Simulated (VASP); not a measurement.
**WC: single point with PBE**

WC:

```xyz
2
Lattice="2.9005 0.0000 0.0000 -1.4503 2.5119 0.0188 0.0000 0.0212 2.8290" Properties=species:S:1:pos:R:3 pbc="T T T"
W     0.0000    0.0000    0.0000
C     1.4503    0.8479    1.4208
```

This cell differs from its parent crystal: strain +0.0150 x Voigt [0, 0, 0, 1, 0, 0].

* Program: VASP 6.6.1
* Task: single point
* Functional: PBE
* Potentials or basis: VASP PAW PBE potentials, release 64 (W_sv, C)
* Cutoff: 520 eV
* k mesh: 18 × 18 × 16
* Occupations: gaussian, width 0.15 eV
* Spin: no spin polarisation
* Dipole correction: no
* Further INCAR settings: ALGO = Normal; EDIFF = 1e-06; NBANDS = 16

```
Pressure               : 9.7 GPa
Largest force          : 0.007 eV/Å
Band gap on the k mesh : zero (bands 9 and 10 overlap by 1.22 eV)
```

Forces on the atoms (eV/Å):
```
W    0.000  0.007  0.000
C    0.000 -0.007  0.000
```

Stress tensor (GPa, compression positive):
```
 9.38  0.00  0.00
 0.00  9.46 -4.83
 0.00 -4.83 10.31
```

Levels at points of the mesh, in eV from the Fermi level:
| k point | band 5 | band 6 | band 7 | band 8 | band 9 | band 10 | band 11 | band 12 | band 13 | band 14 |
| --- | --- | --- | --- | --- | --- | --- | --- | --- | --- | --- |
| (0.00, 0.00, 0.00) | -14.51 | -4.35 | -3.37 | -3.37 | 0.09 | 3.25 | 3.26 | 5.67 | 5.67 | 6.43 |
| (0.50, 0.00, 0.00) | -11.14 | -7.07 | -3.67 | -3.58 | -0.48 | 2.36 | 4.56 | 4.93 | 6.90 | 9.73 |
| (0.00, 0.50, 0.00) | -11.14 | -7.07 | -3.71 | -3.54 | -0.48 | 2.37 | 4.56 | 4.92 | 6.89 | 9.73 |
| (0.00, 0.00, 0.50) | -10.43 | -8.70 | -2.05 | -2.04 | -0.60 | -0.60 | 3.70 | 4.54 | 4.54 | 10.02 |
| (0.50, 0.00, 0.50) | -11.35 | -6.50 | -4.36 | -4.21 | 0.29 | 4.47 | 5.36 | 6.69 | 9.24 | 10.25 |
| (0.00, 0.50, 0.50) | -11.35 | -6.50 | -4.36 | -4.21 | 0.30 | 4.47 | 5.36 | 6.69 | 9.26 | 10.24 |

It took 110 s on 1 thread of Intel(R) Xeon(R) 6975P-C (Granite Rapids) (shared host), peak memory 0.53 GiB.

Caveat: the cell differs from its parent crystal (strain +0.0150 x Voigt [0, 0, 0, 1, 0, 0]); the cell stands under pressure; spin-orbit coupling is left out, which moves the levels of the heavy elements.
